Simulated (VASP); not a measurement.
# BaTiO3 (P4mm) in VASP: single point with PBE

Aim: the single point of BaTiO3 with PBE.

All numbers are computed with VASP 6.6.1; they aren't measurements. Logs are shortened: lines on timing, memory, paths and dates and some standing lists are left out, and cuts for length are marked.

### 1 The cell of the first run

It takes space group P4mm (No. 99, tetragonal). The conventional cell has a = 4.000 Å, b = 4.000 Å, c = 4.018 Å, α = 90.00°, β = 90.00°, γ = 90.00°. Within 3.7 Å of Ba (site symmetry 4mm) lie 12 O at 2.79 to 2.88 Å and 8 Ti at 3.45 to 3.49 Å. Within 2.5 Å of Ti (site symmetry 4mm) lie 6 O at 1.89 to 2.13 Å. O (site symmetry 4mm) has 2 Ti at 1.89 to 2.13 Å within 2.5 Å. Within 2.9 Å of O (site symmetry 2mm) lie 2 Ti at 2.00 Å and 4 Ba at 2.79 to 2.88 Å and 8 O at 2.83 to 2.84 Å.

### 2 Single point, PBE

Contents of INCAR:

```
SYSTEM = BaTiO3
ALGO     = Normal         ! electronic algorithm
EDIFF    = 1E-6           ! SCF threshold, eV
ENCUT    = 600            ! plane-wave cutoff, eV
GGA      = PE             ! functional
GGA_COMPAT= .False.      
ISIF     = 2              ! what is computed and relaxed
ISMEAR   = 0              ! smearing method
LASPH    = .True.         ! aspherical terms in the spheres
LCHARG   = .False.        ! write CHGCAR
LREAL    = .False.        ! projectors in reciprocal space
LWAVE    = .False.        ! write WAVECAR
NBANDS   = 28             ! bands
NELM     = 120            ! most SCF steps
PREC     = Accurate       ! precision mode
SIGMA    = 0.1            ! smearing width, eV
```

Contents of KPOINTS:

```
k-points
0
Gamma
  4 4 4
  0 0 0
```

Contents of POSCAR:

```
BaTiO3
1.0
    3.9998000000      0.0000000000      0.0000000000
    0.0000000000      3.9998000000      0.0000000000
    0.0000000000      0.0000000000      4.0180000000
Ba Ti O
1 1 3
Direct
    0.0000000000      0.0000000000      0.0000000000
    0.5000000000      0.5000000000      0.4900000000
    0.5000000000      0.5000000000      0.0190000000
    0.5000000000      0.0000000000      0.5170000000
    0.0000000000      0.5000000000      0.5170000000
```

Potentials or basis: VASP PAW PBE potentials, release 64 (Ba_sv, Ti_sv, O).

On the command line:

```sh
$ cat potpaw_PBE.64/Ba_sv/POTCAR potpaw_PBE.64/Ti_sv/POTCAR potpaw_PBE.64/O/POTCAR > POTCAR
$ mpirun -np 1 vasp_std > vasp.out
```

OUTCAR:

```text
SYSTEM = BaTiO3
   EDIFF = 1E-6
   ENCUT = 600
   GGA = PE
   ISIF = 2
   ISMEAR = 0
   LASPH = .True.
   LREAL = .False.
   NELM = 120
   PREC = Accurate

 ion  position               nearest neighbor table
   1  0.000  0.000  0.000-   4 2.79   5 2.79   5 2.79   4 2.79   3 2.83   3 2.83   3 2.83   3 2.83
                             4 2.88   5 2.88   5 2.88   4 2.88   2 3.45   2 3.45   2 3.45   2 3.45
   2  0.500  0.500  0.490-   3 1.89   4 2.00   5 2.00   4 2.00   5 2.00   3 2.13   1 3.45   1 3.45
                             1 3.45   1 3.45   1 3.49   1 3.49   1 3.49   1 3.49
   3  0.500  0.500  0.019-   2 1.89   2 2.13   1 2.83   1 2.83   1 2.83   1 2.83
   4  0.500  0.000  0.517-   2 2.00   2 2.00   1 2.79   1 2.79   1 2.88   1 2.88
   5  0.000  0.500  0.517-   2 2.00   2 2.00   1 2.79   1 2.79   1 2.88   1 2.88

  LATTYP: Found a simple tetragonal cell.
 ALAT       =     3.9998000000
 C/A-ratio  =     1.0045502275

  Lattice vectors:

 A1 = (   3.9998000000,   0.0000000000,   0.0000000000)
 A2 = (   0.0000000000,   3.9998000000,   0.0000000000)
 A3 = (   0.0000000000,   0.0000000000,   4.0180000000)

Analysis of symmetry for initial positions (statically):
=====================================================================
 Subroutine PRICEL returns:
 Original cell was already a primitive cell.

 Routine SETGRP: Setting up the symmetry group for a
 simple tetragonal supercell.

 Subroutine GETGRP returns: Found  8 space group operations
 (whereof  8 operations were pure point group operations)
 out of a pool of 16 trial point group operations.

The static configuration has the point symmetry C_4v.

Analysis of symmetry for dynamics (positions and initial velocities):
=====================================================================
 Subroutine PRICEL returns:
 Original cell was already a primitive cell.

 Routine SETGRP: Setting up the symmetry group for a
 simple tetragonal supercell.

 Subroutine GETGRP returns: Found  8 space group operations
 (whereof  8 operations were pure point group operations)
 out of a pool of 16 trial point group operations.

The dynamic configuration has the point symmetry C_4v.

 Subroutine INISYM returns: Found  8 space group operations
 (whereof  8 operations are pure point group operations),
 and found     1 'primitive' translations

----------------------------------------------------------------------------------------

                                     Primitive cell

  volume of cell :      64.2816

  direct lattice vectors                    reciprocal lattice vectors
     3.999800000  0.000000000  0.000000000     0.250012501  0.000000000  0.000000000
     0.000000000  3.999800000  0.000000000     0.000000000  0.250012501  0.000000000
     0.000000000  0.000000000  4.018000000     0.000000000  0.000000000  0.248880040

  length of vectors
     3.999800000  3.999800000  4.018000000     0.250012501  0.250012501  0.248880040

  position of ions in fractional coordinates (direct lattice)
     0.000000000  0.000000000  0.000000000
     0.500000000  0.500000000  0.490000000
     0.500000000  0.500000000  0.019000000
     0.500000000  0.000000000  0.517000000
     0.000000000  0.500000000  0.517000000

  ion indices of the primitive-cell ions
   primitive index   ion index
                 1           1
                 2           2
                 3           3
                 4           4
                 5           5

----------------------------------------------------------------------------------------

 KPOINTS: k-points

Automatic generation of k-mesh.
 Grid dimensions read from file:
 generate k-points for:    4    4    4

 Generating k-lattice:

  Cartesian coordinates                     Fractional coordinates (reciprocal lattice)
     0.062503125  0.000000000  0.000000000     0.250000000  0.000000000  0.000000000
     0.000000000  0.062503125  0.000000000     0.000000000  0.250000000  0.000000000
     0.000000000  0.000000000  0.062220010     0.000000000  0.000000000  0.250000000

  Length of vectors
     0.062503125  0.062503125  0.062220010

  Shift w.r.t. Gamma in fractional coordinates (k-lattice)
     0.000000000  0.000000000  0.000000000

 Subroutine IBZKPT returns following result:
 ===========================================

 Found     18 irreducible k-points:

 Following reciprocal coordinates:
            Coordinates               Weight
  0.000000  0.000000  0.000000      1.000000
  0.250000  0.000000  0.000000      4.000000
  0.500000  0.000000  0.000000      2.000000
  0.250000  0.250000  0.000000      4.000000
  0.500000  0.250000  0.000000      4.000000
  0.500000  0.500000  0.000000      1.000000
[... 10 lines left out ...]
  0.500000  0.250000  0.500000      4.000000
  0.500000  0.500000  0.500000      1.000000
   k-points           NKPTS =     18   k-points in BZ     NKDIM =     18   number of bands    NBANDS=     28
   number of dos      NEDOS =    301   number of ions     NIONS =      5
   total plane-waves  NPLWV =  32768
   dimension x,y,z NGX =    32 NGY =   32 NGZ =   32
   dimension x,y,z NGXF=    64 NGYF=   64 NGZF=   64
   ions per type =               1   1   3
   NGX,Y,Z   is equivalent  to a cutoff of  13.30, 13.30, 13.24 a.u.
   NGXF,Y,Z  is equivalent  to a cutoff of  26.60, 26.60, 26.48 a.u.
 SYSTEM =  BaTiO3
   PREC   = accura    normal or accurate (medium, high low for compatibility)
   ISTART =      0    job   : 0-new  1-cont  2-samecut
   ICHARG =      2    charge: 1-file 2-atom 10-const
   ISPIN  =      1    spin polarized calculation?
   LNONCOLLINEAR =      F non collinear calculations
   LSORBIT =      F    spin-orbit coupling
   LASPH  =      T    aspherical Exc in radial PAW
   ENCUT  =  600.0 eV  44.10 Ry    6.64 a.u.   7.99  7.99  8.02*2*pi/ulx,y,z
   NELM   =    120;   NELMIN=  2; NELMDL= -5     # of ELM steps
   EDIFF  = 0.1E-05   stopping-criterion for ELM
   LREAL  =      F    real-space projection
   EDIFFG = 0.1E-04   stopping-criterion for IOM
   NSW    =      0    number of steps for IOM
   IBRION =     -1    ionic relax: 0-MD 1-quasi-New 2-CG
   NFREE  =      0    steps in history (QN), initial steepest desc. (CG)
   ISIF   =      2    stress and relaxation
   ISYM   =      2    0-nonsym 1-usesym 2-fastsym
   POTIM  = 0.5000    time-step for ionic-motion
   TEBEG  =    0.0;   TEEND  =   0.0 temperature during run
   PSTRESS=    0.0 pullay stress
   NELECT =      40.0000    total number of electrons
   NUPDOWN=      -1.0000    fix difference up-down
   EMIN   =  10.00;   EMAX   =-10.00  energy-range for DOS
   EFERMI =   0.00;   METHOD = LEGACY
   ISMEAR =     0;   SIGMA  =   0.10  broadening in eV -4-tet -1-fermi 0-gaus
   EFERMI_NEDOS =   21; number of points for ismear=-14 and -15
   IALGO  =     38    algorithm
   IMIX   =      4    mixing-type and parameters
     AMIX     =   0.40;   BMIX     =  1.00
     AMIX_MAG =   1.60;   BMIX_MAG =  1.00
  volume/ion in A,a.u.               =      12.86        86.76
  Fermi-wavevector in a.u.,A,eV,Ry     =   1.397653  2.641181 26.578078  1.953434
  Thomas-Fermi vector in A             =   2.520888
   LORBIT       =      0    0 simple, 1 ext, 2 COOP (PROOUT), +10 PAW based schemes
   GGA     = PE    functional components
   LHFCALC =     F    Hartree Fock is set to
   AEXX    =    0.0000 exact exchange contribution
   IVDW    =     0    specifies the selected vdW correction
   LEPSILON=     F    determine dielectric tensor
   LRPA    =     F    only Hartree local field effects (RPA)
 non-spin polarized calculation
 Gauss-broadening in eV      SIGMA  =   0.10
  energy-cutoff  :      600.00
  volume of cell :       64.28
 maximum number of plane-waves:      2176
 NGX is ok and might be reduce to    32

 number of electron      39.9999999 magnetization

 Free energy of the ion-electron system (eV)
  ---------------------------------------------------
  ext. energy  EPLUGINS =         0.00000000
  ---------------------------------------------------
  free energy    TOTEN  =       -39.97895896 eV

  energy without entropy =      -39.97895896  energy(sigma->0) =      -39.97895896

 E-fermi :   4.3376     XC(G=0): -11.2420

 val. band max:        3.8480914016   @ k =   0.5000   0.5000   0.5000
 cond. band min:       5.6105511723   @ k =   0.0000   0.0000   0.0000
 fundamental gap:      1.7624597707
 Fermi energy:         4.3376455381

 k-point     1 :       0.0000    0.0000    0.0000
  band No.  band energies     occupation
      1     -52.7657      2.00000
      2     -29.0052      2.00000
      3     -28.9771      2.00000
      4     -28.9771      2.00000
      5     -21.0123      2.00000
      6     -13.0746      2.00000
[... 20 lines left out ...]
     27       8.8951      0.00000
     28      11.1467      0.00000

 k-point     2 :       0.2500    0.0000    0.0000
  band No.  band energies     occupation
      1     -52.7652      2.00000
      2     -29.0045      2.00000
      3     -29.0031      2.00000
      4     -28.9761      2.00000
      5     -20.9533      2.00000
      6     -13.1536      2.00000
[... 20 lines left out ...]
     27       9.9699      0.00000
     28      12.1778      0.00000

 k-point     3 :       0.5000    0.0000    0.0000
  band No.  band energies     occupation
      1     -52.7647      2.00000
      2     -29.0295      2.00000
      3     -29.0031      2.00000
      4     -28.9751      2.00000
      5     -20.8927      2.00000
      6     -13.3096      2.00000
[... 20 lines left out ...]
     27      11.3968      0.00000
     28      12.0189      0.00000

 k-point     4 :       0.2500    0.2500    0.0000
  band No.  band energies     occupation
      1     -52.7647      2.00000
      2     -29.0038      2.00000
      3     -29.0019      2.00000
      4     -29.0017      2.00000
      5     -20.9046      2.00000
      6     -13.0591      2.00000
[... 392 lines left out ...]
     27      12.0269      0.00000
     28      12.1596      0.00000

 k-point    17 :       0.5000    0.2500    0.5000
  band No.  band energies     occupation
      1     -52.7632      2.00000
      2     -29.0508      2.00000
      3     -29.0250      2.00000
      4     -28.9986      2.00000
      5     -20.7861      2.00000
      6     -12.4347      2.00000
[... 20 lines left out ...]
     27      11.8662      0.00000
     28      12.0410      0.00000

 k-point    18 :       0.5000    0.5000    0.5000
  band No.  band energies     occupation
      1     -52.7627      2.00000
      2     -29.0495      2.00000
      3     -29.0238      2.00000
      4     -29.0238      2.00000
      5     -20.7522      2.00000
      6     -12.2316      2.00000
[... 20 lines left out ...]
     27      11.4571      0.00000
     28      11.6408      0.00000

------------------------ aborting loop because EDIFF is reached ----------------------------------------

  FORCE on cell =-STRESS in cart. coord.  units (eV):
  Direction    XX          YY          ZZ          XY          YZ          ZX
  --------------------------------------------------------------------------------------
  -------------------------------------------------------------------------------------
  Total        1.4999867      1.4999867      1.8941743      0.0000000      0.0000000      0.0000000
  in kB       37.3862160     37.3862160     47.2110914      0.0000000      0.0000000      0.0000000
  external PRESSURE =      40.6611745 kB  Pullay stress =       0.0000000 kB

 VOLUME and BASIS-vectors are now :
 -----------------------------------------------------------------------------
  energy-cutoff  :      600.00
  volume of cell :       64.28
      direct lattice vectors                 reciprocal lattice vectors
     3.999800000  0.000000000  0.000000000     0.250012501  0.000000000  0.000000000
     0.000000000  3.999800000  0.000000000     0.000000000  0.250012501  0.000000000
     0.000000000  0.000000000  4.018000000     0.000000000  0.000000000  0.248880040

 POSITION                                       TOTAL-FORCE (eV/Angst)
 -----------------------------------------------------------------------------------
      0.00000      0.00000      0.00000         0.000000     -0.000000      0.071864
      1.99990      1.99990      1.96882        -0.000000      0.000000     -0.202319
      1.99990      1.99990      0.07634        -0.000000      0.000000      0.308682
      1.99990      0.00000      2.07731        -0.000000     -0.000000     -0.089114
      0.00000      1.99990      2.07731        -0.000000     -0.000000     -0.089114
 -----------------------------------------------------------------------------------
    total drift:                                0.000000     -0.000000     -0.000459

  FREE ENERGIE OF THE ION-ELECTRON SYSTEM (eV)
  ---------------------------------------------------
  free  energy   TOTEN  =       -39.9789589594 eV

  energy  without entropy=      -39.9789589594  energy(sigma->0) =      -39.97895896
```

Run time: 26 s. Hardware: 1 thread of Intel Xeon (Emerald Rapids), shared host; peak memory 0.2 GiB.

What came out:

```yaml
Free_energy: -39.9790 eV
Pressure: 4.1 GPa
Largest_force: 0.309 eV/Å
Band_gap_on_the_k_mesh: 1.76 eV (least direct gap 2.05 eV)
```

Forces in eV/Å, atoms in the order of the input:
```
Ba   0.000  0.000  0.072
Ti   0.000  0.000 -0.202
O    0.000  0.000  0.309
O    0.000  0.000 -0.089
O    0.000  0.000 -0.089
```

Stress tensor (GPa, compression positive):
```
3.74 0.00 0.00
0.00 3.74 0.00
0.00 0.00 4.72
```

Levels at points of the mesh, in eV from the valence-band top:
```
           k point  band 17  band 18  band 19  band 20  band 21  band 22  band 23  band 24
(0.00, 0.00, 0.00)    -1.14    -0.31    -0.29    -0.29     1.76     1.98     1.98     3.95
(0.50, 0.00, 0.00)    -1.83    -1.73    -0.94    -0.84     2.11     3.48     3.51     4.01
(0.50, 0.50, 0.00)    -1.76    -0.97    -0.97    -0.09     3.52     3.52     3.91     4.68
(0.00, 0.00, 0.50)    -1.94    -1.94    -0.71    -0.71     1.92     3.54     3.54     3.95
(0.50, 0.00, 0.50)    -1.72    -0.91    -0.89    -0.17     3.50     3.55     3.90     4.79
(0.50, 0.50, 0.50)    -2.42    -0.08    -0.08     0.00     4.15     4.15     4.15     6.54
```

Caveat: the cell stands under pressure; spin-orbit coupling is left out, which moves the levels of the heavy elements. PBE gaps usually lie below the measured ones, often by a third to a half.
